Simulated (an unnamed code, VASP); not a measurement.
One calculation of Ge, two programs

File INCAR:

```
SYSTEM = Ge
ALGO = Normal
EDIFF = 1E-6
ENCUT = 520
GGA = PS
ISIF = 2
ISMEAR = 0
LASPH = .TRUE.
LCHARG = .FALSE.
LREAL = .FALSE.
LWAVE = .FALSE.
NBANDS = 21
NELM = 60
PREC = Accurate
SIGMA = 0.15
```

Contents of KPOINTS:

```
k-points
0
G
  14 14 14
  0 0 0
```

Contents of POSCAR:

```
Ge
1.0
    0.0000000000      2.7580507500      2.8287700000
    2.8994892500      0.0000000000      2.8287700000
    2.8994892500      2.7580507500      0.0000000000
Ge
2
Direct
    0.5000000000      0.5000000000      0.5000000000
    0.7500000000      0.7500000000      0.7500000000
```

Input for the unnamed code:

```yaml
crystal:
  lattice:
    - [0.0, 2.75805075, 2.82877]
    - [2.89948925, 0.0, 2.82877]
    - [2.89948925, 2.75805075, 0.0]
  atoms:
    - { symbol: Ge, position: [0.5, 0.5, 0.5] }
    - { symbol: Ge, position: [0.75, 0.75, 0.75] }
basis:
  ecutwfc: 420
kpoints:
  mp_grid: { grid: [14, 14, 14] }
hamiltonian:
  xc: pbesol
scf:
  occupations: { method: gaussian, width: 0.15 }
output:
  forces: true
  stress: true
  eigenvalues: true
```

Change from the starting cell: strain +0.0250 x Voigt [1, -1, 0, 0, 0, 0], atoms carried along.

Alike in both runs: task single point; functional PBEsol; k mesh 14 × 14 × 14; occupations gaussian, width 0.15 eV; no spin polarisation.

|  | VASP | unnamed code |
| --- | --- | --- |
| version | VASP 6.6.1 | unnamed code |
| potentials or method | VASP PAW PBE potentials, release 64 (Ge_d) | scalar-relativistic, plane waves, PAW |
| plane-wave cutoff (eV) | 520 | 420 |
| valence electrons in the cell | 28 | 28 |

```csv
,VASP,unnamed code,unnamed code less VASP
gap on the k mesh at the Fermi level (eV),0.08,0.07,-0.006
least direct gap on the mesh (eV),0.18,0.18,0.000
pressure (GPa),0.3,0.7,+0.42
"traceless stress, the component that is largest in VASP (GPa)",-1.84,-1.84,+0.003
```

VASP's potentials were made for PBE, not for PBEsol.

Run times:

|  | unnamed code | VASP |
| --- | --- | --- |
| wall time | 15 s | not given |
| run on | 1 thread | 1 core |
| processor | Intel Xeon at 2.7 GHz | Intel Xeon Platinum 8259CL (Skylake/Cascade Lake) |
| launch command | `dft run input.yaml --threads 1 --pin off --max-ram 2560MiB --backend cpu --events-out ev --progress --plain --runs-dir out` | `mpirun -np 1 vasp_std > vasp.out` |

Each time is that of a single run on a host shared with other jobs, which can slow it. A time includes anything else that the run computed. The unnamed code was a development build.
